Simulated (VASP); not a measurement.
# GaP (R3m) in VASP: notebook

Runs on GaP. Level: PBE. Tasks: single point.

Everything below comes from runs of VASP 6.6.1. Logs are shortened: lines on timing, memory, paths and dates and some standing lists are left out, and cuts for length are marked.

**1. The cell of the first run**

Symmetry: R3m, No. 160, trigonal system. Conventional cell: a = 7.785 Å, b = 7.785 Å, c = 9.535 Å, α = 90.00°, β = 90.00°, γ = 120.00°. Ga (site symmetry m) has 4 P at 2.32 to 2.38 Å within 3.1 Å. Ga (site symmetry 3m) has 4 P at 2.38 to 2.58 Å within 3.1 Å. Within 3.1 Å of P (site symmetry 3m) lie 4 Ga at 2.32 to 2.58 Å. P (site symmetry m) has 4 Ga at 2.38 Å within 3.1 Å.

**2. Single point, PBE (atom 5 (P) moved -0.200 Å along Cartesian [1 1 1])**

INCAR reads:

```
PREC = Accurate
ENCUT = 500
EDIFF = 1E-6
ISMEAR = 0
SIGMA = 0.05
LREAL = F
LASPH = T
NELM = 120
ALGO = Normal
ISIF = 2
LWAVE = F
LCHARG = F
GGA = PE
NBANDS = 46
GGA_COMPAT = F
```

KPOINTS reads:

```
Automatic mesh
0
Gamma
  6 6 6
```

POSCAR reads:

```
GaP
1.0
    5.5050736220      0.0000000000      0.0000000000
    0.0000000000     -5.5050736220      0.0000000000
    0.0000000000      0.0000000000     -5.5050736220
Ga P
4 4
Direct
    0.0000000000      0.0000000000      0.0000000000
    0.5000000000      0.5000000000      0.0000000000
    0.5000000000      0.0000000000      0.5000000000
    0.0000000000      0.5000000000      0.5000000000
    0.7290247939      0.7709752061      0.7709752061
    0.2500000000      0.2500000000      0.7500000000
    0.2500000000      0.7500000000      0.2500000000
    0.7500000000      0.2500000000      0.2500000000
```

Potentials or basis: VASP PAW PBE potentials, release 64 (Ga_d, P).

Started as:

```bash
cat potpaw_PBE.64/Ga_d/POTCAR potpaw_PBE.64/P/POTCAR > POTCAR
mpirun -np 1 vasp_std > vasp.out
```

OUTCAR:

```text
PREC = Accurate
   ENCUT = 500
   EDIFF = 1E-6
   ISMEAR = 0
   LREAL = F
   LASPH = T
   NELM = 120
   ISIF = 2
   GGA = PE

 ion  position               nearest neighbor table
   1  0.000  0.000  0.000-   5 2.32   6 2.38   7 2.38   8 2.38
   2  0.500  0.500  0.000-   5 2.32   6 2.38   7 2.38   8 2.38
   3  0.500  0.000  0.500-   5 2.32   6 2.38   7 2.38   8 2.38
   4  0.000  0.500  0.500-   6 2.38   7 2.38   8 2.38   5 2.58
   5  0.729  0.771  0.771-   1 2.32   2 2.32   3 2.32   4 2.58
   6  0.250  0.250  0.750-   1 2.38   2 2.38   3 2.38   4 2.38
   7  0.250  0.750  0.250-   1 2.38   2 2.38   3 2.38   4 2.38
   8  0.750  0.250  0.250-   1 2.38   2 2.38   3 2.38   4 2.38

  LATTYP: Found a simple cubic cell.
 ALAT       =     5.5050736220

  Lattice vectors:

 A1 = (   5.5050736220,   0.0000000000,   0.0000000000)
 A2 = (   0.0000000000,  -5.5050736220,   0.0000000000)
 A3 = (   0.0000000000,   0.0000000000,  -5.5050736220)

Analysis of symmetry for initial positions (statically):
=====================================================================
 Subroutine PRICEL returns:
 Original cell was already a primitive cell.

 Routine SETGRP: Setting up the symmetry group for a
 simple cubic supercell.

 Subroutine GETGRP returns: Found  6 space group operations
 (whereof  2 operations were pure point group operations)
 out of a pool of 48 trial point group operations.

The static configuration has the point symmetry C_1h.
 The point group associated with its full space group is C_3v.

Analysis of symmetry for dynamics (positions and initial velocities):
=====================================================================
 Subroutine PRICEL returns:
 Original cell was already a primitive cell.

 Routine SETGRP: Setting up the symmetry group for a
 simple cubic supercell.

 Subroutine GETGRP returns: Found  6 space group operations
 (whereof  2 operations were pure point group operations)
 out of a pool of 48 trial point group operations.

The dynamic configuration has the point symmetry C_1h.
 The point group associated with its full space group is C_3v.

 Subroutine INISYM returns: Found  6 space group operations
 (whereof  2 operations are pure point group operations),
 and found     1 'primitive' translations

----------------------------------------------------------------------------------------

                                     Primitive cell

  volume of cell :     166.8359

  direct lattice vectors                    reciprocal lattice vectors
     5.505073622  0.000000000  0.000000000     0.181650613  0.000000000  0.000000000
     0.000000000 -5.505073622  0.000000000     0.000000000 -0.181650613  0.000000000
     0.000000000  0.000000000 -5.505073622     0.000000000  0.000000000 -0.181650613

  length of vectors
     5.505073622  5.505073622  5.505073622     0.181650613  0.181650613  0.181650613

  position of ions in fractional coordinates (direct lattice)
     0.000000000  0.000000000  0.000000000
     0.500000000  0.500000000  0.000000000
     0.500000000  0.000000000  0.500000000
     0.000000000  0.500000000  0.500000000
     0.729024794  0.770975206  0.770975206
     0.250000000  0.250000000  0.750000000
     0.250000000  0.750000000  0.250000000
     0.750000000  0.250000000  0.250000000

  ion indices of the primitive-cell ions
   primitive index   ion index
                 1           1
                 2           2
                 3           3
                 4           4
                 5           5
                 6           6
                 7           7
                 8           8

----------------------------------------------------------------------------------------

 KPOINTS: Automatic mesh

Automatic generation of k-mesh.
 Grid dimensions read from file:
 generate k-points for:    6    6    6

 Generating k-lattice:

  Cartesian coordinates                     Fractional coordinates (reciprocal lattice)
     0.030275102  0.000000000  0.000000000     0.166666667  0.000000000  0.000000000
     0.000000000 -0.030275102  0.000000000     0.000000000  0.166666667  0.000000000
     0.000000000  0.000000000 -0.030275102     0.000000000  0.000000000  0.166666667

  Length of vectors
     0.030275102  0.030275102  0.030275102

  Shift w.r.t. Gamma in fractional coordinates (k-lattice)
     0.000000000  0.000000000  0.000000000

 Subroutine IBZKPT returns following result:
 ===========================================

 Found     32 irreducible k-points:

 Following reciprocal coordinates:
            Coordinates               Weight
  0.000000  0.000000  0.000000      1.000000
  0.166667  0.000000  0.000000      6.000000
  0.333333  0.000000  0.000000      6.000000
  0.500000  0.000000  0.000000      3.000000
  0.166667  0.166667  0.000000      6.000000
  0.000000  0.166667  0.166667      6.000000
[... 16 lines left out ...]
 -0.333333  0.333333  0.166667      6.000000
  0.500000  0.333333  0.166667     12.000000
 [... further k-points ...]
   k-points           NKPTS =     32   k-points in BZ     NKDIM =     32   number of bands    NBANDS=     46
   number of dos      NEDOS =    301   number of ions     NIONS =      8
   total plane-waves  NPLWV =  64000
   dimension x,y,z NGX =    40 NGY =   40 NGZ =   40
   dimension x,y,z NGXF=    80 NGYF=   80 NGZF=   80
   ions per type =               4   4
   NGX,Y,Z   is equivalent  to a cutoff of  12.08, 12.08, 12.08 a.u.
   NGXF,Y,Z  is equivalent  to a cutoff of  24.16, 24.16, 24.16 a.u.
 SYSTEM =  unknown system
   PREC   = accura    normal or accurate (medium, high low for compatibility)
   ISTART =      0    job   : 0-new  1-cont  2-samecut
   ICHARG =      2    charge: 1-file 2-atom 10-const
   ISPIN  =      1    spin polarized calculation?
   LNONCOLLINEAR =      F non collinear calculations
   LSORBIT =      F    spin-orbit coupling
   LASPH  =      T    aspherical Exc in radial PAW
   ENCUT  =  500.0 eV  36.75 Ry    6.06 a.u.  10.04 10.04 10.04*2*pi/ulx,y,z
   NELM   =    120;   NELMIN=  2; NELMDL= -5     # of ELM steps
   EDIFF  = 0.1E-05   stopping-criterion for ELM
   LREAL  =      F    real-space projection
   EDIFFG = 0.1E-04   stopping-criterion for IOM
   NSW    =      0    number of steps for IOM
   IBRION =     -1    ionic relax: 0-MD 1-quasi-New 2-CG
   NFREE  =      0    steps in history (QN), initial steepest desc. (CG)
   ISIF   =      2    stress and relaxation
   ISYM   =      2    0-nonsym 1-usesym 2-fastsym
   POTIM  = 0.5000    time-step for ionic-motion
   TEBEG  =    0.0;   TEEND  =   0.0 temperature during run
   PSTRESS=    0.0 pullay stress
   NELECT =      72.0000    total number of electrons
   NUPDOWN=      -1.0000    fix difference up-down
   EMIN   =  10.00;   EMAX   =-10.00  energy-range for DOS
   EFERMI =   0.00;   METHOD = LEGACY
   ISMEAR =     0;   SIGMA  =   0.05  broadening in eV -4-tet -1-fermi 0-gaus
   EFERMI_NEDOS =   21; number of points for ismear=-14 and -15
   IALGO  =     38    algorithm
   IMIX   =      4    mixing-type and parameters
     AMIX     =   0.40;   BMIX     =  1.00
     AMIX_MAG =   1.60;   BMIX_MAG =  1.00
  volume/ion in A,a.u.               =      20.85       140.73
  Fermi-wavevector in a.u.,A,eV,Ry     =   1.237150  2.337875 20.824279  1.530541
  Thomas-Fermi vector in A             =   2.371730
   LORBIT       =      0    0 simple, 1 ext, 2 COOP (PROOUT), +10 PAW based schemes
   GGA     = PE    functional components
   LHFCALC =     F    Hartree Fock is set to
   AEXX    =    0.0000 exact exchange contribution
   IVDW    =     0    specifies the selected vdW correction
   LEPSILON=     F    determine dielectric tensor
   LRPA    =     F    only Hartree local field effects (RPA)
 non-spin polarized calculation
 Gauss-broadening in eV      SIGMA  =   0.05
  energy-cutoff  :      500.00
  volume of cell :      166.84
 maximum number of plane-waves:      4260
   NGX = 21   NGY = 21   NGZ = 21

 number of electron      72.0000025 magnetization

 Free energy of the ion-electron system (eV)
  ---------------------------------------------------
  ext. energy  EPLUGINS =         0.00000000
  ---------------------------------------------------
  free energy    TOTEN  =       -36.32365862 eV

  energy without entropy =      -36.32365862  energy(sigma->0) =      -36.32365862

 E-fermi :   4.7502     XC(G=0):  -9.6989

 val. band max:        4.5105074352   @ k =   0.0000   0.0000   0.0000
 cond. band min:       5.7994843471   @ k =   0.5000   0.5000   0.5000
 fundamental gap:      1.2889769119
 Fermi energy:         4.7501990806

 k-point     1 :       0.0000    0.0000    0.0000
  band No.  band energies     occupation
      1     -10.2905      2.00000
      2     -10.2723      2.00000
      3     -10.2723      2.00000
      4     -10.1729      2.00000
      5     -10.1729      2.00000
      6     -10.1666      2.00000
[... 38 lines left out ...]
     45       8.2930      0.00000
     46       8.2930      0.00000

 k-point     2 :       0.1667    0.0000    0.0000
  band No.  band energies     occupation
      1     -10.2866      2.00000
      2     -10.2684      2.00000
      3     -10.2673      2.00000
      4     -10.1799      2.00000
      5     -10.1701      2.00000
      6     -10.1654      2.00000
[... 38 lines left out ...]
     45       8.6749      0.00000
     46       8.7254      0.00000

 k-point     3 :       0.3333    0.0000    0.0000
  band No.  band energies     occupation
      1     -10.2777      2.00000
      2     -10.2595      2.00000
      3     -10.2539      2.00000
      4     -10.1993      2.00000
      5     -10.1633      2.00000
      6     -10.1597      2.00000
[... 38 lines left out ...]
     45       9.7132      0.00000
     46       9.7491      0.00000

 k-point     4 :       0.5000    0.0000    0.0000
  band No.  band energies     occupation
      1     -10.2726      2.00000
      2     -10.2544      2.00000
      3     -10.2418      2.00000
      4     -10.2145      2.00000
      5     -10.1583      2.00000
      6     -10.1546      2.00000
[... 920 lines left out ...]
     45       9.8118      0.00000
     46      10.0550      0.00000

 k-point    23 :      -0.3333    0.3333    0.1667
  band No.  band energies     occupation
      1     -10.2718      2.00000
      2     -10.2454      2.00000
      3     -10.2414      2.00000
      4     -10.2159      2.00000
      5     -10.1641      2.00000
      6     -10.1640      2.00000
[... 38 lines left out ...]
     45       9.8152      0.00000
     46      10.1915      0.00000

 k-point    24 :       0.5000    0.3333    0.1667
  band No.  band energies     occupation
      1     -10.2668      2.00000
      2     -10.2417      2.00000
      3     -10.2363      2.00000
      4     -10.2258      2.00000
      5     -10.1633      2.00000
      6     -10.1602      2.00000
[... 38 lines left out ...]
     45       9.8738      0.00000
     46      10.0675      0.00000

 [... further k-points ...]

------------------------ aborting loop because EDIFF is reached ----------------------------------------

  FORCE on cell =-STRESS in cart. coord.  units (eV):
  Direction    XX          YY          ZZ          XY          YZ          ZX
  --------------------------------------------------------------------------------------
  -------------------------------------------------------------------------------------
  Total        0.2516135      0.2516135      0.2516135     -0.5534491     -0.5534491     -0.5534491
  in kB        2.4163235      2.4163235      2.4163235     -5.3149467     -5.3149467     -5.3149467
  external PRESSURE =       2.4163235 kB  Pullay stress =       0.0000000 kB

 VOLUME and BASIS-vectors are now :
 -----------------------------------------------------------------------------
  energy-cutoff  :      500.00
  volume of cell :      166.84
      direct lattice vectors                 reciprocal lattice vectors
     5.505073622  0.000000000  0.000000000     0.181650613  0.000000000  0.000000000
     0.000000000 -5.505073622  0.000000000     0.000000000 -0.181650613  0.000000000
     0.000000000  0.000000000 -5.505073622     0.000000000  0.000000000 -0.181650613

 POSITION                                       TOTAL-FORCE (eV/Angst)
 -----------------------------------------------------------------------------------
      0.00000      0.00000      0.00000         0.181791     -0.251348     -0.251348
      2.75254     -2.75254      0.00000        -0.251348      0.181791     -0.251348
      2.75254      0.00000     -2.75254        -0.251348     -0.251348      0.181791
      0.00000     -2.75254     -2.75254        -0.435238     -0.435238     -0.435238
      4.01334     -4.24428     -4.24428         0.984686      0.984686      0.984686
      1.37627     -1.37627     -4.12881        -0.134510     -0.134510      0.040477
      1.37627     -4.12881     -1.37627        -0.134510      0.040477     -0.134510
      4.12881     -1.37627     -1.37627         0.040477     -0.134510     -0.134510
 -----------------------------------------------------------------------------------
    total drift:                               -0.000222     -0.000222     -0.000222

  FREE ENERGIE OF THE ION-ELECTRON SYSTEM (eV)
  ---------------------------------------------------
  free  energy   TOTEN  =       -36.3236586177 eV

  energy  without entropy=      -36.3236586177  energy(sigma->0) =      -36.32365862
```

Run time: 3.5 min. Hardware: 1 thread of Intel Xeon 6975P-C (Granite Rapids), shared host; peak memory 0.34 GiB.

What came out:

```
Free energy            : -36.3237 eV
Pressure               : 0.2 GPa
Largest force          : 1.706 eV/Å
Band gap on the k mesh : 1.29 eV
```

Forces in eV/Å, atoms in the order of the input:
```
Ga   0.182 -0.251 -0.251
Ga  -0.251  0.182 -0.251
Ga  -0.251 -0.251  0.182
Ga  -0.435 -0.435 -0.435
P    0.985  0.985  0.985
P   -0.135 -0.135  0.040
P   -0.135  0.040 -0.135
P    0.040 -0.135 -0.135
```

Caveat: the cell differs from its parent crystal (atom 5 (P) moved -0.200 Å along Cartesian [1 1 1]); forces of over 1 eV/Å act on the atoms, so gaps and moduli don't describe the material at rest.

**3. Single point, PBE (atom 5 (P) moved +0.160 Å along Cartesian [1 1 1])**

INCAR reads:

```
SYSTEM = GaP
PREC = Accurate
ENCUT = 500
EDIFF = 1E-6
ISMEAR = 0
SIGMA = 0.05
LREAL = .False.
LASPH = .True.
NELM = 120
ALGO = Normal
ISIF = 2
LWAVE = .False.
LCHARG = .True.
GGA = PE
LELF = .True.
LVHAR = .True.
NBANDS = 46
GGA_COMPAT = .False.
```

KPOINTS reads:

```
Automatic mesh
0
Gamma
  6 6 6
  0 0 0
```

Changes to POSCAR since step 2:

```diff
@@ -12,3 +12,3 @@
     0.0000000000      0.5000000000      0.5000000000
-    0.7290247939      0.7709752061      0.7709752061
+    0.7667801649      0.7332198351      0.7332198351
     0.2500000000      0.2500000000      0.7500000000
```

Potentials or basis: VASP PAW PBE potentials, release 64 (Ga_d, P).

Started as:

```bash
cat potpaw_PBE.64/Ga_d/POTCAR potpaw_PBE.64/P/POTCAR > POTCAR
mpirun -np 1 vasp_std > vasp.out
```

Wall time 3.8 min (1 thread of Intel Xeon 6975P-C (Granite Rapids), shared host); peak memory 0.34 GiB.

The run converged. Its results:

| Quantity | Value |
| --- | --- |
| Free energy | -36.3450 eV |
| Pressure | 0.3 GPa |
| Largest force | 2.236 eV/Å |
| Band gap on the k mesh | 1.47 eV |

Forces in eV/Å, atoms in the order of the input:
```
Ga  -0.082  0.212  0.212
Ga   0.212 -0.082  0.212
Ga   0.212  0.212 -0.082
Ga   0.772  0.772  0.772
P   -1.291 -1.291 -1.291
P    0.101  0.101 -0.027
P    0.101 -0.027  0.101
P   -0.027  0.101  0.101
```

Stress tensor (GPa, compression positive):
```
0.31 0.79 0.79
0.79 0.31 0.79
0.79 0.79 0.31
```

Levels at points of the mesh, in eV from the valence-band top:
| k point | band 34 | band 35 | band 36 | band 37 | band 38 | band 39 |
| --- | --- | --- | --- | --- | --- | --- |
| (0.00, 0.00, 0.00) | -0.19 | 0.00 | 0.00 | 1.51 | 1.59 | 1.59 |
| (0.50, 0.00, 0.00) | -1.71 | -1.63 | -1.54 | 2.10 | 2.17 | 3.54 |
| (0.50, 0.50, 0.00) | -1.27 | -1.21 | -1.04 | 2.86 | 3.05 | 3.08 |
| (0.50, 0.50, 0.50) | -1.12 | -0.95 | -0.95 | 1.47 | 1.47 | 1.51 |

Caveat: the cell differs from its parent crystal (atom 5 (P) moved +0.160 Å along Cartesian [1 1 1]); forces of over 1 eV/Å act on the atoms, so gaps and moduli don't describe the material at rest.

[end of part 1 of 2]
